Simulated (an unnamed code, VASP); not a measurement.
**Mg2C in VASP and in the unnamed code**

```
CELL_PARAMETERS angstrom
4.13476 -2.34475 0.00000
4.13476 2.34475 0.00000
0.00000 0.00000 4.56666
ATOMIC_POSITIONS crystal
Mg 0.89000 0.45000 0.25000
Mg 0.55000 0.11000 0.25000
Mg 0.45000 0.89000 0.75000
Mg 0.11000 0.55000 0.75000
C 0.78000 0.22000 0.75000
C 0.22000 0.78000 0.25000
```

Alike in both runs: task single point; functional PBE; k mesh 4 × 4 × 4; occupations gaussian, width 0.1 eV; no spin polarisation.

|  | VASP | unnamed code |
| --- | --- | --- |
| version | VASP 6.6.1 | unnamed code |
| potentials or method | VASP PAW PBE potentials, release 64 (Mg, C) | scalar-relativistic, plane waves, PAW |
| plane-wave cutoff (eV) | 520 | 420 |
| valence electrons in the cell | 16 | 48 |

```csv
,VASP,unnamed code,unnamed code less VASP
gap on the k mesh at the Fermi level (eV),none,none,-
pressure (GPa),-0.4,-0.3,+0.09
"traceless stress, the component that is largest in VASP (GPa)",-8.42,-8.39,+0.026
rms of the force components (eV/Å),1.094,1.091,-0.0030
```

Atom by atom the forces differ by 0.003 eV/Å (rms over components). A gap of «none» marks a metal or a gap that the smearing closes. VASP's potentials hold 16 valence electrons a cell and the unnamed code's 48, so a difference there can come from the potentials and not from the codes.

The k mesh is coarse, so the values compare programs but aren't converged.

Run times:

|  | VASP | unnamed code |
| --- | --- | --- |
| wall time | not given | 3 s |
| run on | 1 core | 1 thread |
| processor | Intel Xeon Platinum 8259CL (Skylake/Cascade Lake) | Arm Neoverse V1 |
| launch command | `mpirun -np 1 vasp_std > vasp.out` | `dft run input.yaml --threads 1 --pin off --max-ram 2560MiB --backend cpu --events-out ev --progress --plain --runs-dir out` |

Each time is that of a single run on a shared host, so it is rough. A run may also have computed things that aren't shown. The unnamed code was a development build. These times show the scale of the cost.
